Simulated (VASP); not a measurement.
Write the native input for VASP 6.6.1 that does the following.

```
Task                   : single point
Functional             : PBE
Potentials or basis    : VASP PAW PBE potentials, release 64 (Cd, Se)
Cutoff                 : 500 eV
k mesh                 : 8 × 8 × 8
Occupations            : gaussian, width 0.01 eV
Spin                   : no spin polarisation
Dipole correction      : no
Further INCAR settings : ALGO = Normal; EDIFF = 1e-06; NBANDS = 16
```

The structure of CdSe lies in POSCAR:

```
CdSe
1.0
    0.0000000000      3.0674035192      3.0674035192
    3.0674035192      0.0000000000      3.0674035192
    3.0674035192      3.0674035192      0.0000000000
Cd Se
1 1
Direct
    0.0000000000      0.0000000000      0.0000000000
    0.2500000000      0.2500000000      0.2500000000
```

These files were run (other wordings do the same):

INCAR

```
ALGO     = Normal         # electronic algorithm
EDIFF    = 1E-6           # SCF threshold, eV
ENCUT    = 500            # plane-wave cutoff, eV
GGA      = PE             # functional
GGA_COMPAT= False        
ISIF     = 2              # what is computed and relaxed
ISMEAR   = 0              # smearing method
LASPH    = True           # aspherical terms in the spheres
LCHARG   = True           # write CHGCAR
LELF     = True           # ELF
LREAL    = False          # projectors in reciprocal space
LVHAR    = True         
LWAVE    = False          # write WAVECAR
NBANDS   = 16             # bands
NELM     = 120            # most SCF steps
PREC     = Accurate       # precision mode
SIGMA    = 0.01           # smearing width, eV
```

KPOINTS

```
k-points
0
Gamma
  8 8 8
```

Potentials or basis: VASP PAW PBE potentials, release 64 (Cd, Se).

Command:

```console
$ cat potpaw_PBE.64/Cd/POTCAR potpaw_PBE.64/Se/POTCAR > POTCAR
$ mpirun -np 1 vasp_std > vasp.out
```

Results of the run:

* Pressure: 1.7 GPa
* Band gap on the k mesh: 0.56 eV

Caveat: semilocal functionals underestimate gaps, and a narrow one can read as zero.

Run time: 37 s on 1 thread of Intel Xeon 8481C (shared host), peak memory 0.18 GiB.
